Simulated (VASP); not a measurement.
Wanted: the native input for a VASP 6.6.1 run.

| Property | Result |
| --- | --- |
| Task | single point |
| Functional | r2SCAN |
| Dispersion | rVV10 |
| Potentials or basis | VASP PAW PBE potentials, release 64 (Mo_sv) |
| Cutoff | 550 eV |
| k mesh | 18 × 18 × 18 |
| Occupations | gaussian, width 0.1 eV |
| Spin | no spin polarisation |
| Dipole correction | no |
| Further INCAR settings | ALGO = Normal; EDIFF = 1e-06; NBANDS = 13 |

Crystal: Mo.

```
Mo
1.0
    -1.57174    1.57174    1.57174
     1.57174   -1.57174    1.57174
     1.57174    1.57174   -1.57174
Mo
1
Cartesian
  0.0000 0.0000 0.0000
```

These files were run (other wordings do the same):

POSCAR

```
Mo
1.0
   -1.5717351868      1.5717351868      1.5717351868
    1.5717351868     -1.5717351868      1.5717351868
    1.5717351868      1.5717351868     -1.5717351868
Mo
1
Direct
    0.0000000000      0.0000000000      0.0000000000
```

INCAR.step1

```
  ALGO = Normal
  EDIFF = 1E-5
  ENCUT = 550
  GGA = PE
  GGA_COMPAT = False
  ISMEAR = 0
  LASPH = True
  LCHARG = False
  LREAL = False
  LWAVE = True
  NBANDS = 13
  NELM = 120
  PREC = Accurate
  SIGMA = 0.1
```

INCAR.step2

```
  ALGO = Normal
  BPARAM = 11.95
  CPARAM = 0.0093
  EDIFF = 1E-6
  ENCUT = 550
  GGA_COMPAT = False
  ISIF = 2
  ISMEAR = 0
  ISTART = 1
  IVDW_NL = 2
  LASPH = True
  LCHARG = True
  LELF = True
  LMIXTAU = True
  LREAL = False
  LUSE_VDW = True
  LVHAR = True
  LWAVE = False
  METAGGA = R2SCAN
  NBANDS = 13
  NELM = 120
  PREC = Accurate
  SIGMA = 0.1
```

KPOINTS

```
k-points
0
Gamma
  18 18 18
```

Potentials or basis: VASP PAW PBE potentials, release 64 (Mo_sv).

Launch:

```sh
$ cat potpaw_PBE.64/Mo_sv/POTCAR > POTCAR
$ cp INCAR.step1 INCAR
$ mpirun -np 1 vasp_std > vasp.out
$ cp INCAR.step2 INCAR
$ mpirun -np 1 vasp_std > vasp.out
```

It gave:

| Quantity | Value |
| --- | --- |
| Pressure | 1.4 GPa |
| Band gap on the k mesh | zero (bands 7 and 8 overlap by 5.62 eV) |

Caveat: the PAW data sets were made with another functional, which shifts forces and pressure a little.

Wall time 80 s on 1 thread of Intel Xeon 8481C (shared host), peak memory 0.24 GiB.
